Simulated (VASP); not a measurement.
# Au (Fm-3m) in VASP: a series of runs

Au is run at these levels: PBEsol; tasks: single point, relaxation of cell and atoms.

All numbers are computed with VASP 6.6.1; they aren't measurements. Logs are shortened: lines on timing, memory, paths and dates and some standing lists are left out, and cuts for length are marked.

## Step 1: The cell of the first run

Symmetry: Fm-3m, No. 225, cubic system. Conventional cell: a = 4.083 Å, b = 4.083 Å, c = 4.083 Å, α = 90.00°, β = 90.00°, γ = 90.00°. Within 3.8 Å of Au (site symmetry m-3m) lie 12 Au at 2.89 Å.

## Step 2: Single point, PBEsol

Input file INCAR:

```
PREC = Accurate ; ENCUT = 500
EDIFF = 1E-6 ; ISMEAR = 0
SIGMA = 0.1 ; LREAL = False
LASPH = True ; NELM = 120
ALGO = Normal ; ISIF = 2
LWAVE = False ; LCHARG = False
GGA = PS ; NBANDS = 12
GGA_COMPAT = False
```

Input file KPOINTS:

```
regular mesh
0
Gamma
  14 14 14
```

Input file POSCAR:

```
Au
1.0
    0.0000000000      2.0413180748      2.0413180748
    2.0413180748      0.0000000000      2.0413180748
    2.0413180748      2.0413180748      0.0000000000
Au
1
Direct
    0.0000000000      0.0000000000      0.0000000000
```

Potentials or basis: VASP PAW PBE potentials, release 64 (Au).

The run is started by

```sh
$ cat potpaw_PBE.64/Au/POTCAR > POTCAR
$ mpirun -np 1 vasp_std > vasp.out
```

OUTCAR:

```text
PREC = Accurate
   ENCUT = 500
   EDIFF = 1E-6
   ISMEAR = 0
   LREAL = False
   LASPH = True
   NELM = 120
   ISIF = 2
   GGA = PS

 ion  position               nearest neighbor table
   1  0.000  0.000  0.000-

  LATTYP: Found a face centered cubic cell.
 ALAT       =     4.0826361496

  Lattice vectors:

 A1 = (   0.0000000000,   2.0413180748,   2.0413180748)
 A2 = (   2.0413180748,   0.0000000000,   2.0413180748)
 A3 = (   2.0413180748,   2.0413180748,   0.0000000000)

Analysis of symmetry for initial positions (statically):
=====================================================================
 Subroutine PRICEL returns:
 Original cell was already a primitive cell.

 Routine SETGRP: Setting up the symmetry group for a
 face centered cubic supercell.

 Subroutine GETGRP returns: Found 48 space group operations
 (whereof 48 operations were pure point group operations)
 out of a pool of 48 trial point group operations.

The static configuration has the point symmetry O_h .

Analysis of symmetry for dynamics (positions and initial velocities):
=====================================================================
 Subroutine PRICEL returns:
 Original cell was already a primitive cell.

 Routine SETGRP: Setting up the symmetry group for a
 face centered cubic supercell.

 Subroutine GETGRP returns: Found 48 space group operations
 (whereof 48 operations were pure point group operations)
 out of a pool of 48 trial point group operations.

The dynamic configuration has the point symmetry O_h .

 Subroutine INISYM returns: Found 48 space group operations
 (whereof 48 operations are pure point group operations),
 and found     1 'primitive' translations

----------------------------------------------------------------------------------------

                                     Primitive cell

  volume of cell :      17.0123

  direct lattice vectors                    reciprocal lattice vectors
     0.000000000  2.041318075  2.041318075    -0.244939780  0.244939780  0.244939780
     2.041318075  0.000000000  2.041318075     0.244939780 -0.244939780  0.244939780
     2.041318075  2.041318075  0.000000000     0.244939780  0.244939780 -0.244939780

  length of vectors
     2.886859706  2.886859706  2.886859706     0.424248144  0.424248144  0.424248144

  position of ions in fractional coordinates (direct lattice)
     0.000000000  0.000000000  0.000000000

  ion indices of the primitive-cell ions
[... 81 lines left out ...]
   ISYM   =      2    0-nonsym 1-usesym 2-fastsym
   POTIM  = 0.5000    time-step for ionic-motion
   TEBEG  =    0.0;   TEEND  =   0.0 temperature during run
   PSTRESS=    0.0 pullay stress
   NELECT =      11.0000    total number of electrons
   NUPDOWN=      -1.0000    fix difference up-down
   EMIN   =  10.00;   EMAX   =-10.00  energy-range for DOS
   EFERMI =   0.00;   METHOD = LEGACY
   ISMEAR =     0;   SIGMA  =   0.10  broadening in eV -4-tet -1-fermi 0-gaus
   EFERMI_NEDOS =   21; number of points for ismear=-14 and -15
   IALGO  =     38    algorithm
   IMIX   =      4    mixing-type and parameters
     AMIX     =   0.40;   BMIX     =  1.00
     AMIX_MAG =   1.60;   BMIX_MAG =  1.00
  volume/ion in A,a.u.               =      17.01       114.80
  Fermi-wavevector in a.u.,A,eV,Ry     =   1.415636  2.675165 27.266434  2.004026
  Thomas-Fermi vector in A             =   2.537054
   LORBIT       =      0    0 simple, 1 ext, 2 COOP (PROOUT), +10 PAW based schemes
   GGA     = PS    functional components
   LHFCALC =     F    Hartree Fock is set to
   AEXX    =    0.0000 exact exchange contribution
   IVDW    =     0    specifies the selected vdW correction
   LEPSILON=     F    determine dielectric tensor
   LRPA    =     F    only Hartree local field effects (RPA)
 non-spin polarized calculation
 Gauss-broadening in eV      SIGMA  =   0.10
  energy-cutoff  :      500.00
  volume of cell :       17.01
 maximum number of plane-waves:       444
 NGX is ok and might be reduce to    24

 number of electron      11.0000000 magnetization

 Free energy of the ion-electron system (eV)
  ---------------------------------------------------
  ext. energy  EPLUGINS =         0.00000000
  ---------------------------------------------------
  free energy    TOTEN  =        -3.92233836 eV

  energy without entropy =       -3.92111397  energy(sigma->0) =       -3.92172616

 E-fermi :   9.2502     XC(G=0): -12.8955

 val. band max:        9.1776475924   @ k =   0.5000   0.2857   0.1429
 cond. band min:       9.3234345182   @ k =   0.5000   0.3571   0.1429
 fundamental gap:      0.1457869258
 Fermi energy:         9.2502058065

 k-point     1 :       0.0000    0.0000    0.0000
  band No.  band energies     occupation
      1      -0.6325      2.00000
      2       4.6172      2.00000
      3       4.6172      2.00000
      4       4.6172      2.00000
      5       6.1523      2.00000
      6       6.1523      2.00000
      7      23.8039      0.00000
      8      27.8095      0.00000
      9      27.8095      0.00000
     10      27.8095      0.00000
     11      32.6816      0.00000
     12      37.3628      0.00000
[... 331 lines left out ...]
 k-point    24 :       0.2857    0.1429    0.0000
  band No.  band energies     occupation
      1       1.6015      2.00000
      2       3.8851      2.00000
      3       4.9059      2.00000
      4       5.3126      2.00000
      5       6.1826      2.00000
      6       6.7212      2.00000
      7      21.2876      0.00000
      8      25.3952      0.00000
      9      25.6646      0.00000
     10      27.6100      0.00000
     11      30.3921      0.00000
     12      33.7219      0.00000

 [... further k-points ...]

------------------------ aborting loop because EDIFF is reached ----------------------------------------

  FORCE on cell =-STRESS in cart. coord.  units (eV):
  Direction    XX          YY          ZZ          XY          YZ          ZX
  --------------------------------------------------------------------------------------
  -------------------------------------------------------------------------------------
  Total       -0.0287093     -0.0287093     -0.0287093      0.0000000      0.0000000      0.0000000
  in kB       -2.7037796     -2.7037796     -2.7037796      0.0000000      0.0000000      0.0000000
  external PRESSURE =      -2.7037796 kB  Pullay stress =       0.0000000 kB

 VOLUME and BASIS-vectors are now :
 -----------------------------------------------------------------------------
  energy-cutoff  :      500.00
  volume of cell :       17.01
      direct lattice vectors                 reciprocal lattice vectors
     0.000000000  2.041318075  2.041318075    -0.244939780  0.244939780  0.244939780
     2.041318075  0.000000000  2.041318075     0.244939780 -0.244939780  0.244939780
     2.041318075  2.041318075  0.000000000     0.244939780  0.244939780 -0.244939780

 POSITION                                       TOTAL-FORCE (eV/Angst)
 -----------------------------------------------------------------------------------
      0.00000      0.00000      0.00000         0.000000      0.000000      0.000000
 -----------------------------------------------------------------------------------
    total drift:                               -0.000000      0.000000     -0.000000

  FREE ENERGIE OF THE ION-ELECTRON SYSTEM (eV)
  ---------------------------------------------------
  free  energy   TOTEN  =        -3.9223383602 eV

  energy  without entropy=       -3.9211139686  energy(sigma->0) =       -3.92172616
```

It took 11 s on 1 thread of Intel Xeon (Emerald Rapids), shared host; peak memory 0.15 GiB.

Results:

- Free energy: -3.9223 eV
- Pressure: -0.3 GPa
- Band gap on the k mesh: zero (an odd number of electrons rules out a gap without spin polarisation)

Caveat: the PAW data sets were made with another functional, which shifts forces and pressure a little; spin-orbit coupling is left out, which moves the levels of the heavy elements.

## Step 3: Single point, PBEsol

Input file INCAR:

```
SYSTEM = Au
PREC     = Accurate       ! precision mode
ENCUT    = 500            ! plane-wave cutoff, eV
EDIFF    = 1E-6           ! SCF threshold, eV
ISMEAR   = -1             ! smearing method
SIGMA    = 0.15           ! smearing width, eV
LREAL    = .False.        ! projectors in reciprocal space
LASPH    = .True.         ! aspherical terms in the spheres
NELM     = 120            ! most SCF steps
ALGO     = Normal         ! electronic algorithm
ISIF     = 2              ! what is computed and relaxed
LWAVE    = .False.        ! write WAVECAR
LCHARG   = .False.        ! write CHGCAR
GGA      = PS             ! functional
NBANDS   = 12             ! bands
GGA_COMPAT= .False.
```

Input file KPOINTS:

```
regular mesh
0
Gamma
  16 16 16
  0 0 0
```

Input file POSCAR:

```
Au
1.0
    0.0000000000      2.0416618885      2.0416618885
    2.0416618885      0.0000000000      2.0416618885
    2.0416618885      2.0416618885      0.0000000000
Au
1
Direct
    0.0000000000      0.0000000000      0.0000000000
```

Potentials or basis: VASP PAW PBE potentials, release 64 (Au).

The run is started by

```sh
$ cat potpaw_PBE.64/Au/POTCAR > POTCAR
$ mpirun -np 1 vasp_std > vasp.out
```

OUTCAR:

```text
SYSTEM = Au
   PREC = Accurate
   ENCUT = 500
   EDIFF = 1E-6
   ISMEAR = -1
   LREAL = .False.
   LASPH = .True.
   NELM = 120
   ISIF = 2
   GGA = PS

 ion  position               nearest neighbor table
   1  0.000  0.000  0.000-

  LATTYP: Found a face centered cubic cell.
 ALAT       =     4.0833237770

  Lattice vectors:

 A1 = (   0.0000000000,   2.0416618885,   2.0416618885)
 A2 = (   2.0416618885,   0.0000000000,   2.0416618885)
 A3 = (   2.0416618885,   2.0416618885,   0.0000000000)

Analysis of symmetry for initial positions (statically):
=====================================================================
 Subroutine PRICEL returns:
 Original cell was already a primitive cell.

 Routine SETGRP: Setting up the symmetry group for a
 face centered cubic supercell.

 Subroutine GETGRP returns: Found 48 space group operations
 (whereof 48 operations were pure point group operations)
 out of a pool of 48 trial point group operations.

The static configuration has the point symmetry O_h .

Analysis of symmetry for dynamics (positions and initial velocities):
[... 166 lines left out ...]
      1      -0.6354      2.00000
      2       4.6113      2.00000
      3       4.6113      2.00000
      4       4.6113      2.00000
      5       6.1443      2.00000
      6       6.1443      2.00000
      7      23.7970      0.00000
      8      27.7985      0.00000
      9      27.7985      0.00000
     10      27.7985      0.00000
     11      32.6695      0.00000
     12      37.3449      0.00000
[... 331 lines left out ...]
 k-point    24 :      -0.0625    0.0625    0.0000
  band No.  band energies     occupation
      1      -0.2751      2.00000
      2       4.4783      2.00000
      3       4.7240      2.00000
      4       4.7588      2.00000
      5       6.0181      2.00000
      6       6.1695      2.00000
      7      24.1996      0.00000
      8      26.0755      0.00000
      9      27.5784      0.00000
     10      28.5408      0.00000
     11      33.2928      0.00000
     12      35.3644      0.00000

 [... further k-points ...]

------------------------ aborting loop because EDIFF is reached ----------------------------------------

  FORCE on cell =-STRESS in cart. coord.  units (eV):
  Direction    XX          YY          ZZ          XY          YZ          ZX
  --------------------------------------------------------------------------------------
  -------------------------------------------------------------------------------------
  Total       -0.0290371     -0.0290371     -0.0290371     -0.0000000      0.0000000      0.0000000
  in kB       -2.7332695     -2.7332695     -2.7332695     -0.0000000      0.0000000      0.0000000
  external PRESSURE =      -2.7332695 kB  Pullay stress =       0.0000000 kB

 VOLUME and BASIS-vectors are now :
 -----------------------------------------------------------------------------
  energy-cutoff  :      500.00
  volume of cell :       17.02
      direct lattice vectors                 reciprocal lattice vectors
     0.000000000  2.041661889  2.041661889    -0.244898532  0.244898532  0.244898532
     2.041661889  0.000000000  2.041661889     0.244898532 -0.244898532  0.244898532
     2.041661889  2.041661889  0.000000000     0.244898532  0.244898532 -0.244898532

 POSITION                                       TOTAL-FORCE (eV/Angst)
 -----------------------------------------------------------------------------------
      0.00000      0.00000      0.00000         0.000000      0.000000      0.000000
 -----------------------------------------------------------------------------------
    total drift:                               -0.000000      0.000000      0.000000

  FREE ENERGIE OF THE ION-ELECTRON SYSTEM (eV)
  ---------------------------------------------------
  free  energy   TOTEN  =        -3.9344101176 eV

  energy  without entropy=       -3.9132499000  energy(sigma->0) =       -3.92383001
```

Wall time 15 s (1 thread of Intel Xeon 8481C, shared host); peak memory 0.16 GiB.

Results:

| Quantity | Value |
| --- | --- |
| Free energy | -3.9344 eV |
| Pressure | -0.3 GPa |
| Band gap on the k mesh | zero (an odd number of electrons rules out a gap without spin polarisation) |

Caveat: the PAW data sets were made with another functional, which shifts forces and pressure a little; spin-orbit coupling is left out, which moves the levels of the heavy elements.

(Part 1 of 2 ends here.)

The gap in the log of VASP goes by the Fermi energy; the results here count the filled bands.